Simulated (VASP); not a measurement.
# ScH3 (P6_3/mmc) in VASP: single point with PBE

Aim: the single point of ScH3 with PBE.

All numbers are computed with VASP 6.6.1; they aren't measurements. Logs are shortened: lines on timing, memory, paths and dates and some standing lists are left out, and cuts for length are marked.

### Step 1. The cell of the first run

The structure is hexagonal, space group P6_3/mmc (No. 194). The conventional cell has a = 5.422 Å, b = 5.422 Å, c = 4.187 Å, α = 90.00°, β = 90.00°, γ = 120.00°. Within 3.4 Å of Sc (site symmetry -6m2) lie 12 H at 2.59 to 2.71 Å. H (site symmetry mm2) has 4 Sc at 2.59 to 2.71 Å and 8 H at 2.64 to 2.78 Å within 3.4 Å.

### Step 2. Single point, PBE

Contents of INCAR:

```
PREC     = Accurate       # precision mode
ENCUT    = 520            # plane-wave cutoff, eV
EDIFF    = 1E-7           # SCF threshold, eV
ISMEAR   = 0              # smearing method
SIGMA    = 0.1            # smearing width, eV
LREAL    = False          # projectors in reciprocal space
LASPH    = True           # aspherical terms in the spheres
NELM     = 60             # most SCF steps
ALGO     = Normal         # electronic algorithm
ISIF     = 2              # what is computed and relaxed
LWAVE    = False          # write WAVECAR
LCHARG   = False          # write CHGCAR
GGA      = PE             # functional
NBANDS   = 24             # bands
```

Contents of KPOINTS:

```
regular mesh
0
Gamma
  6 6 4
```

Contents of POSCAR:

```
ScH3
1.0
    5.4220043400      0.0000000000      0.0000000000
   -2.7110021700      4.6955935000      0.0000000000
    0.0000000000      0.0000000000      4.1868337200
Sc H
2 6
Direct
    0.3333333300      0.6666666700      0.7500000000
    0.6666666700      0.3333333300      0.2500000000
    0.8288193500      0.1711806500      0.7500000000
    0.3423613000      0.1711806500      0.7500000000
    0.1711806500      0.8288193500      0.2500000000
    0.6576387000      0.8288193500      0.2500000000
    0.8288193500      0.6576387000      0.7500000000
    0.1711806500      0.3423613000      0.2500000000
```

Potentials or basis: VASP PAW PBE potentials, release 64 (Sc_sv, H).

Run with:

```
cat potpaw_PBE.64/Sc_sv/POTCAR potpaw_PBE.64/H/POTCAR > POTCAR
mpirun -np 1 vasp_std > vasp.out
```

OUTCAR:

```text
PREC = Accurate
   ENCUT = 520
   EDIFF = 1E-7
   ISMEAR = 0
   LREAL = False
   LASPH = True
   NELM = 60
   ISIF = 2
   GGA = PE

 ion  position               nearest neighbor table
   1  0.333  0.667  0.750-
   2  0.667  0.333  0.250-
   3  0.829  0.171  0.750-
   4  0.342  0.171  0.750-
   5  0.171  0.829  0.250-
   6  0.658  0.829  0.250-
   7  0.829  0.658  0.750-
   8  0.171  0.342  0.250-

  LATTYP: Found a hexagonal cell.
 ALAT       =     5.4220043400
 C/A-ratio  =     0.7721929857

  Lattice vectors:

 A1 = (   5.4220043400,   0.0000000000,   0.0000000000)
 A2 = (  -2.7110021700,   4.6955935000,   0.0000000000)
 A3 = (   0.0000000000,   0.0000000000,   4.1868337200)

Analysis of symmetry for initial positions (statically):
=====================================================================
 Subroutine PRICEL returns:
 Original cell was already a primitive cell.

 Routine SETGRP: Setting up the symmetry group for a
 hexagonal supercell.

 Subroutine GETGRP returns: Found 24 space group operations
 (whereof 12 operations were pure point group operations)
 out of a pool of 24 trial point group operations.

The static configuration has the point symmetry D_3d.
 The point group associated with its full space group is D_6h.

Analysis of symmetry for dynamics (positions and initial velocities):
=====================================================================
 Subroutine PRICEL returns:
 Original cell was already a primitive cell.

 Routine SETGRP: Setting up the symmetry group for a
 hexagonal supercell.

 Subroutine GETGRP returns: Found 24 space group operations
 (whereof 12 operations were pure point group operations)
 out of a pool of 24 trial point group operations.

The dynamic configuration has the point symmetry D_3d.
 The point group associated with its full space group is D_6h.

 Subroutine INISYM returns: Found 24 space group operations
 (whereof 12 operations are pure point group operations),
 and found     1 'primitive' translations

----------------------------------------------------------------------------------------

                                     Primitive cell

  volume of cell :     106.5948

  direct lattice vectors                    reciprocal lattice vectors
     5.422004340  0.000000000  0.000000000     0.184433641  0.106482812  0.000000000
    -2.711002170  4.695593500  0.000000000     0.000000000  0.212965624  0.000000000
     0.000000000  0.000000000  4.186833720     0.000000000  0.000000000  0.238843973

  length of vectors
     5.422004340  5.422004342  4.186833720     0.212965624  0.212965624  0.238843973

  position of ions in fractional coordinates (direct lattice)
     0.333333330  0.666666670  0.750000000
     0.666666670  0.333333330  0.250000000
     0.828819350  0.171180650  0.750000000
     0.342361300  0.171180650  0.750000000
     0.171180650  0.828819350  0.250000000
     0.657638700  0.828819350  0.250000000
     0.828819350  0.657638700  0.750000000
     0.171180650  0.342361300  0.250000000

  ion indices of the primitive-cell ions
   primitive index   ion index
                 1           1
                 2           2
                 3           3
                 4           4
                 5           5
                 6           6
                 7           7
                 8           8

----------------------------------------------------------------------------------------

 KPOINTS: regular mesh

Automatic generation of k-mesh.
 Grid dimensions read from file:
 generate k-points for:    6    6    4

 Generating k-lattice:

  Cartesian coordinates                     Fractional coordinates (reciprocal lattice)
     0.030738940  0.017747135  0.000000000     0.166666667 -0.000000000  0.000000000
     0.000000000  0.035494271  0.000000000     0.000000000  0.166666667  0.000000000
     0.000000000  0.000000000  0.059710993     0.000000000  0.000000000  0.250000000

  Length of vectors
     0.035494271  0.035494271  0.059710993

  Shift w.r.t. Gamma in fractional coordinates (k-lattice)
     0.000000000  0.000000000  0.000000000

 Subroutine IBZKPT returns following result:
 ===========================================

 Found     21 irreducible k-points:

 Following reciprocal coordinates:
            Coordinates               Weight
  0.000000  0.000000  0.000000      1.000000
  0.166667  0.000000  0.000000      6.000000
  0.333333 -0.000000  0.000000      6.000000
  0.500000  0.000000  0.000000      3.000000
  0.166667  0.166667  0.000000      6.000000
  0.333333  0.166667  0.000000     12.000000
[... 13 lines left out ...]
  0.333333  0.166667  0.500000     12.000000
  0.333333  0.333333  0.500000      2.000000
   k-points           NKPTS =     21   k-points in BZ     NKDIM =     21   number of bands    NBANDS=     24
   number of dos      NEDOS =    301   number of ions     NIONS =      8
   total plane-waves  NPLWV =  51200
   dimension x,y,z NGX =    40 NGY =   40 NGZ =   32
   dimension x,y,z NGXF=    80 NGYF=   80 NGZF=   64
   ions per type =               2   6
   NGX,Y,Z   is equivalent  to a cutoff of  12.26, 12.26, 12.71 a.u.
   NGXF,Y,Z  is equivalent  to a cutoff of  24.53, 24.53, 25.41 a.u.
 SYSTEM =  unknown system
   PREC   = accura    normal or accurate (medium, high low for compatibility)
   ISTART =      0    job   : 0-new  1-cont  2-samecut
   ICHARG =      2    charge: 1-file 2-atom 10-const
   ISPIN  =      1    spin polarized calculation?
   LNONCOLLINEAR =      F non collinear calculations
   LSORBIT =      F    spin-orbit coupling
   LASPH  =      T    aspherical Exc in radial PAW
   ENCUT  =  520.0 eV  38.22 Ry    6.18 a.u.  10.08 10.08  7.78*2*pi/ulx,y,z
   NELM   =     60;   NELMIN=  2; NELMDL= -5     # of ELM steps
   EDIFF  = 0.1E-06   stopping-criterion for ELM
   LREAL  =      F    real-space projection
   EDIFFG = 0.1E-05   stopping-criterion for IOM
   NSW    =      0    number of steps for IOM
   IBRION =     -1    ionic relax: 0-MD 1-quasi-New 2-CG
   NFREE  =      0    steps in history (QN), initial steepest desc. (CG)
   ISIF   =      2    stress and relaxation
   ISYM   =      2    0-nonsym 1-usesym 2-fastsym
   POTIM  = 0.5000    time-step for ionic-motion
   TEBEG  =    0.0;   TEEND  =   0.0 temperature during run
   PSTRESS=    0.0 pullay stress
   NELECT =      28.0000    total number of electrons
   NUPDOWN=      -1.0000    fix difference up-down
   EMIN   =  10.00;   EMAX   =-10.00  energy-range for DOS
   EFERMI =   0.00;   METHOD = LEGACY
   ISMEAR =     0;   SIGMA  =   0.10  broadening in eV -4-tet -1-fermi 0-gaus
   EFERMI_NEDOS =   21; number of points for ismear=-14 and -15
   IALGO  =     38    algorithm
   IMIX   =      4    mixing-type and parameters
     AMIX     =   0.40;   BMIX     =  1.00
     AMIX_MAG =   1.60;   BMIX_MAG =  1.00
  volume/ion in A,a.u.               =      13.32        89.92
  Fermi-wavevector in a.u.,A,eV,Ry     =   1.048453  1.981288 14.956244  1.099253
  Thomas-Fermi vector in A             =   2.183375
   LORBIT       =      0    0 simple, 1 ext, 2 COOP (PROOUT), +10 PAW based schemes
   GGA     = PE    functional components
   LHFCALC =     F    Hartree Fock is set to
   AEXX    =    0.0000 exact exchange contribution
   IVDW    =     0    specifies the selected vdW correction
   LEPSILON=     F    determine dielectric tensor
   LRPA    =     F    only Hartree local field effects (RPA)
 non-spin polarized calculation
 Gauss-broadening in eV      SIGMA  =   0.10
  energy-cutoff  :      520.00
  volume of cell :      106.59
 maximum number of plane-waves:      2898
   NGX = 21   NGY = 21   NGZ = 15

 number of electron      28.0000002 magnetization

 Free energy of the ion-electron system (eV)
  ---------------------------------------------------
  ext. energy  EPLUGINS =         0.00000000
  ---------------------------------------------------
  free energy    TOTEN  =       -30.97277468 eV

  energy without entropy =      -30.96861620  energy(sigma->0) =      -30.97069544

 E-fermi :   0.7229     XC(G=0):  -8.3362

 val. band max:        0.4575724450   @ k =   0.5000   0.0000   0.0000
 cond. band min:       0.8123907668   @ k =   0.3333   0.3333   0.2500
 fundamental gap:      0.3548183218
 Fermi energy:         0.7228893196

 k-point     1 :       0.0000    0.0000    0.0000
  band No.  band energies     occupation
      1     -50.7301      2.00000
      2     -50.7224      2.00000
      3     -29.2855      2.00000
      4     -29.2855      2.00000
      5     -29.2514      2.00000
      6     -29.2514      2.00000
[... 16 lines left out ...]
     23       3.0997      0.00000
     24       3.5992      0.00000

 k-point     2 :       0.1667    0.0000    0.0000
  band No.  band energies     occupation
      1     -50.7296      2.00000
      2     -50.7229      2.00000
      3     -29.2866      2.00000
      4     -29.2842      2.00000
      5     -29.2532      2.00000
      6     -29.2505      2.00000
[... 16 lines left out ...]
     23       2.9241      0.00000
     24       3.4187      0.00000

 k-point     3 :       0.3333   -0.0000    0.0000
  band No.  band energies     occupation
      1     -50.7284      2.00000
      2     -50.7240      2.00000
      3     -29.2886      2.00000
      4     -29.2810      2.00000
      5     -29.2572      2.00000
      6     -29.2486      2.00000
[... 16 lines left out ...]
     23       2.5007      0.00000
     24       3.3350      0.00000

 k-point     4 :       0.5000    0.0000    0.0000
  band No.  band energies     occupation
      1     -50.7275      2.00000
      2     -50.7250      2.00000
      3     -29.2896      2.00000
      4     -29.2789      2.00000
      5     -29.2597      2.00000
      6     -29.2478      2.00000
[... 16 lines left out ...]
     23       2.2820      0.00000
     24       3.3173      0.00000

 k-point     5 :       0.1667    0.1667    0.0000
  band No.  band energies     occupation
      1     -50.7288      2.00000
      2     -50.7237      2.00000
      3     -29.2886      2.00000
      4     -29.2812      2.00000
      5     -29.2566      2.00000
      6     -29.2487      2.00000
[... 16 lines left out ...]
     23       2.7626      0.00000
     24       3.2977      0.00000

 k-point     6 :       0.3333    0.1667    0.0000
  band No.  band energies     occupation
      1     -50.7275      2.00000
      2     -50.7250      2.00000
      3     -29.2906      2.00000
      4     -29.2766      2.00000
      5     -29.2616      2.00000
      6     -29.2471      2.00000
[... 16 lines left out ...]
     23       2.5764      0.00000
     24       3.1915      0.00000
[... 298 lines left out ...]
 k-point    18 :       0.5000    0.0000    0.5000
  band No.  band energies     occupation
      1     -50.7257      2.00000
      2     -50.7257      2.00000
      3     -29.2753      2.00000
      4     -29.2753      2.00000
      5     -29.2675      2.00000
      6     -29.2675      2.00000
[... 16 lines left out ...]
     23       2.9569      0.00000
     24       2.9569      0.00000

 k-point    19 :       0.1667    0.1667    0.5000
  band No.  band energies     occupation
      1     -50.7257      2.00000
      2     -50.7257      2.00000
      3     -29.2724      2.00000
      4     -29.2724      2.00000
      5     -29.2674      2.00000
      6     -29.2674      2.00000
[... 16 lines left out ...]
     23       2.9998      0.00000
     24       2.9998      0.00000

 k-point    20 :       0.3333    0.1667    0.5000
  band No.  band energies     occupation
      1     -50.7257      2.00000
      2     -50.7257      2.00000
      3     -29.2751      2.00000
      4     -29.2751      2.00000
      5     -29.2676      2.00000
      6     -29.2676      2.00000
[... 16 lines left out ...]
     23       2.9623      0.00000
     24       2.9623      0.00000

 k-point    21 :       0.3333    0.3333    0.5000
  band No.  band energies     occupation
      1     -50.7257      2.00000
      2     -50.7257      2.00000
      3     -29.2759      2.00000
      4     -29.2759      2.00000
      5     -29.2678      2.00000
      6     -29.2678      2.00000
[... 16 lines left out ...]
     23       2.9553      0.00000
     24       2.9553      0.00000

------------------------ aborting loop because EDIFF is reached ----------------------------------------

  FORCE on cell =-STRESS in cart. coord.  units (eV):
  Direction    XX          YY          ZZ          XY          YZ          ZX
  --------------------------------------------------------------------------------------
  -------------------------------------------------------------------------------------
  Total      -12.2908279    -12.2908279    -16.3198101      0.0000000      0.0000000      0.0000000
  in kB     -184.7377518   -184.7377520   -245.2955206      0.0000000      0.0000000      0.0000000
  external PRESSURE =    -204.9236748 kB  Pullay stress =       0.0000000 kB

 VOLUME and BASIS-vectors are now :
 -----------------------------------------------------------------------------
  energy-cutoff  :      520.00
  volume of cell :      106.59
      direct lattice vectors                 reciprocal lattice vectors
     5.422004340  0.000000000  0.000000000     0.184433641  0.106482812  0.000000000
    -2.711002170  4.695593500  0.000000000     0.000000000  0.212965624  0.000000000
     0.000000000  0.000000000  4.186833720     0.000000000  0.000000000  0.238843973

 POSITION                                       TOTAL-FORCE (eV/Angst)
 -----------------------------------------------------------------------------------
     -0.00000      3.13040      3.14013        -0.000000      0.000000      0.000000
      2.71100      1.56520      1.04671        -0.000000      0.000000      0.000000
      4.02979      0.80379      3.14013        -0.645655      0.372769     -0.000000
      1.39221      0.80379      3.14013         0.645655      0.372769      0.000000
     -1.31879      3.89180      1.04671         0.645655     -0.372769      0.000000
      1.31879      3.89180      1.04671        -0.645655     -0.372769      0.000000
      2.71100      3.08800      3.14013        -0.000000     -0.745539      0.000000
     -0.00000      1.60759      1.04671         0.000000      0.745539     -0.000000
 -----------------------------------------------------------------------------------
    total drift:                               -0.000009      0.000005     -0.000000

  FREE ENERGIE OF THE ION-ELECTRON SYSTEM (eV)
  ---------------------------------------------------
  free  energy   TOTEN  =       -30.9727746827 eV

  energy  without entropy=      -30.9686161961  energy(sigma->0) =      -30.97069544
```

Run time: 67 s. Hardware: 1 thread of Intel Xeon Platinum 8375C at 2.90GHz (Ice Lake), shared host; peak memory 0.23 GiB.

Results:

```
Free energy            : -30.9728 eV
Pressure               : -20.5 GPa
Largest force          : 0.746 eV/Å
Band gap on the k mesh : zero (filled and empty bands touch)
```

Forces on the atoms (eV/Å):
```
Sc   0.000  0.000  0.000
Sc   0.000  0.000  0.000
H   -0.646  0.373  0.000
H    0.646  0.373  0.000
H    0.646 -0.373  0.000
H   -0.646 -0.373  0.000
H    0.000 -0.746  0.000
H    0.000  0.746  0.000
```

Stress tensor (GPa, compression positive):
```
-18.47   0.00   0.00
  0.00 -18.47   0.00
  0.00   0.00 -24.53
```

Caveat: the k points lie up to 0.38 Å⁻¹ apart.
